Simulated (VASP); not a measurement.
# Ir (Fm-3m) in VASP: single point with PBE

Aim: the single point of Ir with PBE.

Everything below comes from runs of VASP 6.6.1. Logs are shortened: lines on timing, memory, paths and dates and some standing lists are left out, and cuts for length are marked.

### 1 The cell of the first run

It takes space group Fm-3m (No. 225, cubic). Conventional cell: a = 3.876 Å, b = 3.876 Å, c = 3.876 Å, α = 90.00°, β = 90.00°, γ = 90.00°. Ir (site symmetry m-3m) has 12 Ir at 2.74 Å within 3.6 Å.

### 2 Single point, PBE

INCAR

```
PREC = Accurate
ENCUT = 500
EDIFF = 1E-6
ISMEAR = 0
SIGMA = 0.1
LREAL = F
LASPH = T
NELM = 120
ALGO = Normal
ISIF = 2
LWAVE = F
LCHARG = T
GGA = PE
LELF = T
LVHAR = T
NBANDS = 10
GGA_COMPAT = F
```

KPOINTS

```
Automatic mesh
0
Gamma
  8 8 8
```

POSCAR

```
Ir
1.0
    0.0000000000      1.9378957063      1.9378957063
    1.9378957063      0.0000000000      1.9378957063
    1.9378957063      1.9378957063      0.0000000000
Ir
1
Direct
    0.0000000000      0.0000000000      0.0000000000
```

Potentials or basis: VASP PAW PBE potentials, release 64 (Ir).

Run with:

```
cat potpaw_PBE.64/Ir/POTCAR > POTCAR
mpirun -np 1 vasp_std > vasp.out
```

OUTCAR:

```text
PREC = Accurate
   ENCUT = 500
   EDIFF = 1E-6
   ISMEAR = 0
   LREAL = F
   LASPH = T
   NELM = 120
   ISIF = 2
   GGA = PE

 ion  position               nearest neighbor table
   1  0.000  0.000  0.000-

  LATTYP: Found a face centered cubic cell.
 ALAT       =     3.8757914126

  Lattice vectors:

 A1 = (   0.0000000000,   1.9378957063,   1.9378957063)
 A2 = (   1.9378957063,   0.0000000000,   1.9378957063)
 A3 = (   1.9378957063,   1.9378957063,   0.0000000000)

Analysis of symmetry for initial positions (statically):
=====================================================================
 Subroutine PRICEL returns:
 Original cell was already a primitive cell.

 Routine SETGRP: Setting up the symmetry group for a
 face centered cubic supercell.

 Subroutine GETGRP returns: Found 48 space group operations
 (whereof 48 operations were pure point group operations)
 out of a pool of 48 trial point group operations.

The static configuration has the point symmetry O_h .

Analysis of symmetry for dynamics (positions and initial velocities):
=====================================================================
 Subroutine PRICEL returns:
 Original cell was already a primitive cell.

 Routine SETGRP: Setting up the symmetry group for a
 face centered cubic supercell.

 Subroutine GETGRP returns: Found 48 space group operations
 (whereof 48 operations were pure point group operations)
 out of a pool of 48 trial point group operations.

The dynamic configuration has the point symmetry O_h .

 Subroutine INISYM returns: Found 48 space group operations
 (whereof 48 operations are pure point group operations),
 and found     1 'primitive' translations

----------------------------------------------------------------------------------------

                                     Primitive cell

  volume of cell :      14.5553

  direct lattice vectors                    reciprocal lattice vectors
     0.000000000  1.937895706  1.937895706    -0.258011821  0.258011821  0.258011821
     1.937895706  0.000000000  1.937895706     0.258011821 -0.258011821  0.258011821
     1.937895706  1.937895706  0.000000000     0.258011821  0.258011821 -0.258011821

  length of vectors
     2.740598390  2.740598390  2.740598390     0.446889583  0.446889583  0.446889583

  position of ions in fractional coordinates (direct lattice)
     0.000000000  0.000000000  0.000000000

  ion indices of the primitive-cell ions
   primitive index   ion index
                 1           1

----------------------------------------------------------------------------------------

 KPOINTS: Automatic mesh

Automatic generation of k-mesh.
 Grid dimensions read from file:
 generate k-points for:    8    8    8

 Generating k-lattice:

  Cartesian coordinates                     Fractional coordinates (reciprocal lattice)
    -0.032251478  0.032251478  0.032251478     0.125000000  0.000000000  0.000000000
     0.032251478 -0.032251478  0.032251478     0.000000000  0.125000000  0.000000000
     0.032251478  0.032251478 -0.032251478     0.000000000  0.000000000  0.125000000

  Length of vectors
     0.055861198  0.055861198  0.055861198

  Shift w.r.t. Gamma in fractional coordinates (k-lattice)
     0.000000000  0.000000000  0.000000000

 Subroutine IBZKPT returns following result:
 ===========================================

 Found     29 irreducible k-points:

 Following reciprocal coordinates:
            Coordinates               Weight
  0.000000  0.000000  0.000000      1.000000
  0.125000  0.000000  0.000000      8.000000
  0.250000  0.000000  0.000000      8.000000
  0.375000  0.000000  0.000000      8.000000
  0.500000  0.000000  0.000000      4.000000
  0.125000  0.125000  0.000000      6.000000
[... 16 lines left out ...]
  0.500000  0.250000  0.125000     48.000000
 -0.375000  0.250000  0.125000     24.000000
 [... further k-points ...]
   k-points           NKPTS =     29   k-points in BZ     NKDIM =     29   number of bands    NBANDS=     10
   number of dos      NEDOS =    301   number of ions     NIONS =      1
   total plane-waves  NPLWV =   8000
   dimension x,y,z NGX =    20 NGY =   20 NGZ =   20
   dimension x,y,z NGXF=    40 NGYF=   40 NGZF=   40
   ions per type =               1
   NGX,Y,Z   is equivalent  to a cutoff of  12.13, 12.13, 12.13 a.u.
   NGXF,Y,Z  is equivalent  to a cutoff of  24.26, 24.26, 24.26 a.u.
 SYSTEM =  unknown system
   PREC   = accura    normal or accurate (medium, high low for compatibility)
   ISTART =      0    job   : 0-new  1-cont  2-samecut
   ICHARG =      2    charge: 1-file 2-atom 10-const
   ISPIN  =      1    spin polarized calculation?
   LNONCOLLINEAR =      F non collinear calculations
   LSORBIT =      F    spin-orbit coupling
   LASPH  =      T    aspherical Exc in radial PAW
   ENCUT  =  500.0 eV  36.75 Ry    6.06 a.u.   5.00  5.00  5.00*2*pi/ulx,y,z
   NELM   =    120;   NELMIN=  2; NELMDL= -5     # of ELM steps
   EDIFF  = 0.1E-05   stopping-criterion for ELM
   LREAL  =      F    real-space projection
   EDIFFG = 0.1E-04   stopping-criterion for IOM
   NSW    =      0    number of steps for IOM
   IBRION =     -1    ionic relax: 0-MD 1-quasi-New 2-CG
   NFREE  =      0    steps in history (QN), initial steepest desc. (CG)
   ISIF   =      2    stress and relaxation
   ISYM   =      2    0-nonsym 1-usesym 2-fastsym
   POTIM  = 0.5000    time-step for ionic-motion
   TEBEG  =    0.0;   TEEND  =   0.0 temperature during run
   PSTRESS=    0.0 pullay stress
   NELECT =       9.0000    total number of electrons
   NUPDOWN=      -1.0000    fix difference up-down
   EMIN   =  10.00;   EMAX   =-10.00  energy-range for DOS
   EFERMI =   0.00;   METHOD = LEGACY
   ISMEAR =     0;   SIGMA  =   0.10  broadening in eV -4-tet -1-fermi 0-gaus
   EFERMI_NEDOS =   21; number of points for ismear=-14 and -15
   IALGO  =     38    algorithm
   IMIX   =      4    mixing-type and parameters
     AMIX     =   0.40;   BMIX     =  1.00
     AMIX_MAG =   1.60;   BMIX_MAG =  1.00
  volume/ion in A,a.u.               =      14.56        98.22
  Fermi-wavevector in a.u.,A,eV,Ry     =   1.394704  2.635608 26.466029  1.945198
  Thomas-Fermi vector in A             =   2.518227
   LORBIT       =      0    0 simple, 1 ext, 2 COOP (PROOUT), +10 PAW based schemes
   GGA     = PE    functional components
   LHFCALC =     F    Hartree Fock is set to
   AEXX    =    0.0000 exact exchange contribution
   IVDW    =     0    specifies the selected vdW correction
   LEPSILON=     F    determine dielectric tensor
   LRPA    =     F    only Hartree local field effects (RPA)
 non-spin polarized calculation
 Gauss-broadening in eV      SIGMA  =   0.10
  energy-cutoff  :      500.00
  volume of cell :       14.56
 maximum number of plane-waves:       380
   NGX =  9   NGY =  9   NGZ =  9

 number of electron       9.0000000 magnetization

 Free energy of the ion-electron system (eV)
  ---------------------------------------------------
  ext. energy  EPLUGINS =         0.00000000
  ---------------------------------------------------
  free energy    TOTEN  =        -8.78195134 eV

  energy without entropy =       -8.77305048  energy(sigma->0) =       -8.77750091

 E-fermi :   9.9695     XC(G=0): -13.8183

 val. band max:        9.9256818341   @ k =  -0.3750   0.1250   0.0000
 cond. band min:       9.9893841347   @ k =  -0.3750   0.2500   0.0000
 fundamental gap:      0.0637023007
 Fermi energy:         9.9694824163

 k-point     1 :       0.0000    0.0000    0.0000
  band No.  band energies     occupation
      1      -0.8963      2.00000
      2       6.1986      2.00000
      3       6.1986      2.00000
      4       6.1986      2.00000
      5       8.7787      2.00000
      6       8.7787      2.00000
      7      24.2824      0.00000
      8      29.7216      0.00000
      9      29.7216      0.00000
     10      29.7216      0.00000

 k-point     2 :       0.1250    0.0000    0.0000
  band No.  band energies     occupation
      1      -0.2434      2.00000
      2       5.8932      2.00000
      3       6.4525      2.00000
      4       6.4525      2.00000
      5       8.6448      2.00000
      6       8.6448      2.00000
      7      25.3352      0.00000
      8      27.1504      0.00000
      9      30.7831      0.00000
     10      30.7831      0.00000

 k-point     3 :       0.2500    0.0000    0.0000
  band No.  band energies     occupation
      1       1.2654      2.00000
      2       5.7040      2.00000
      3       6.6280      2.00000
      4       6.6280      2.00000
      5       8.9559      2.00000
      6       8.9559      2.00000
      7      23.5877      0.00000
      8      26.5301      0.00000
      9      33.2876      0.00000
     10      33.2886      0.00000

 k-point     4 :       0.3750    0.0000    0.0000
  band No.  band energies     occupation
      1       2.0751      2.00000
      2       6.2944      2.00000
      3       6.2944      2.00000
      4       7.3395      2.00000
      5      10.1102      0.04653
      6      10.1102      0.04652
      7      19.5873      0.00000
      8      24.6918      0.00000
      9      31.0565      0.00000
     10      31.0565      0.00000

 k-point     5 :       0.5000    0.0000    0.0000
  band No.  band energies     occupation
      1       2.1132      2.00000
      2       6.1077      2.00000
      3       6.1077      2.00000
      4       9.2362      2.00000
      5      10.7711      0.00000
      6      10.7711      0.00000
      7      16.8985      0.00000
      8      23.8328      0.00000
      9      29.4610      0.00000
     10      29.4610      0.00000

 k-point     6 :       0.1250    0.1250    0.0000
  band No.  band energies     occupation
      1      -0.0207      2.00000
      2       5.5752      2.00000
      3       6.6969      2.00000
      4       6.6969      2.00000
      5       8.0680      2.00000
      6       9.0348      2.00000
      7      25.7581      0.00000
      8      28.1371      0.00000
      9      29.8626      0.00000
     10      29.8626      0.00000
[... 183 lines left out ...]
 k-point    21 :       0.5000    0.5000    0.0000
  band No.  band energies     occupation
      1       2.3388      2.00000
      2       2.8821      2.00000
      3      10.7455      0.00000
      4      11.3172      0.00000
      5      11.3172      0.00000
      6      11.6194      0.00000
      7      20.0509      0.00000
      8      21.4953      0.00000
      9      21.4953      0.00000
     10      30.7823      0.00000

 k-point    22 :       0.3750    0.2500    0.1250
  band No.  band energies     occupation
      1       2.6297      2.00000
      2       4.6172      2.00000
      3       6.1276      2.00000
      4       8.1344      2.00000
      5       8.2001      2.00000
      6      10.6706      0.00000
      7      24.0143      0.00000
      8      26.5621      0.00000
      9      28.2921      0.00000
     10      30.3779      0.00000

 k-point    23 :       0.5000    0.2500    0.1250
  band No.  band energies     occupation
      1       3.5122      2.00000
      2       5.1408      2.00000
      3       5.5105      2.00000
      4       7.7609      2.00000
      5       9.7758      1.99384
      6      12.6705      0.00000
      7      19.9267      0.00000
      8      25.0952      0.00000
      9      26.5504      0.00000
     10      31.0613      0.00000

 k-point    24 :      -0.3750    0.2500    0.1250
  band No.  band energies     occupation
      1       3.5439      2.00000
      2       4.9198      2.00000
      3       6.4547      2.00000
      4       7.4585      2.00000
      5      10.4689      0.00000
      6      14.9573      0.00000
      7      16.3597      0.00000
      8      25.4768      0.00000
      9      25.4776      0.00000
     10      29.5042      0.00000

 [... further k-points ...]

------------------------ aborting loop because EDIFF is reached ----------------------------------------

  FORCE on cell =-STRESS in cart. coord.  units (eV):
  Direction    XX          YY          ZZ          XY          YZ          ZX
  --------------------------------------------------------------------------------------
  -------------------------------------------------------------------------------------
  Total        0.0362173      0.0362173      0.0362173      0.0000000     -0.0000000      0.0000000
  in kB        3.9866208      3.9866208      3.9866208      0.0000000     -0.0000000      0.0000000
  external PRESSURE =       3.9866208 kB  Pullay stress =       0.0000000 kB

 VOLUME and BASIS-vectors are now :
 -----------------------------------------------------------------------------
  energy-cutoff  :      500.00
  volume of cell :       14.56
      direct lattice vectors                 reciprocal lattice vectors
     0.000000000  1.937895706  1.937895706    -0.258011821  0.258011821  0.258011821
     1.937895706  0.000000000  1.937895706     0.258011821 -0.258011821  0.258011821
     1.937895706  1.937895706  0.000000000     0.258011821  0.258011821 -0.258011821

 POSITION                                       TOTAL-FORCE (eV/Angst)
 -----------------------------------------------------------------------------------
      0.00000      0.00000      0.00000         0.000000     -0.000000     -0.000000
 -----------------------------------------------------------------------------------
    total drift:                                0.000000      0.000000     -0.000000

  FREE ENERGIE OF THE ION-ELECTRON SYSTEM (eV)
  ---------------------------------------------------
  free  energy   TOTEN  =        -8.7819513374 eV

  energy  without entropy=       -8.7730504815  energy(sigma->0) =       -8.77750091
```

Wall time 6 s (1 thread of Intel Xeon (Emerald Rapids), shared host); peak memory 0.12 GiB.

What came out:

| Item | Value |
| --- | --- |
| Free energy | -8.7820 eV |
| Pressure | 0.4 GPa |
| Band gap on the k mesh | zero (an odd number of electrons rules out a gap without spin polarisation) |

Levels at points of the mesh, in eV from the Fermi level:
```tsv
k point	band 2	band 3	band 4	band 5	band 6	band 7
(0.00, 0.00, 0.00)	-3.77	-3.77	-3.77	-1.19	-1.19	14.31
(0.50, 0.00, 0.00)	-3.86	-3.86	-0.73	0.80	0.80	6.93
(0.50, 0.50, 0.00)	-7.09	0.78	1.35	1.35	1.65	10.08
```

Caveat: spin-orbit coupling is left out, which moves the levels of the heavy elements.

The gap in the log of VASP goes by the Fermi energy; the results here count the filled bands.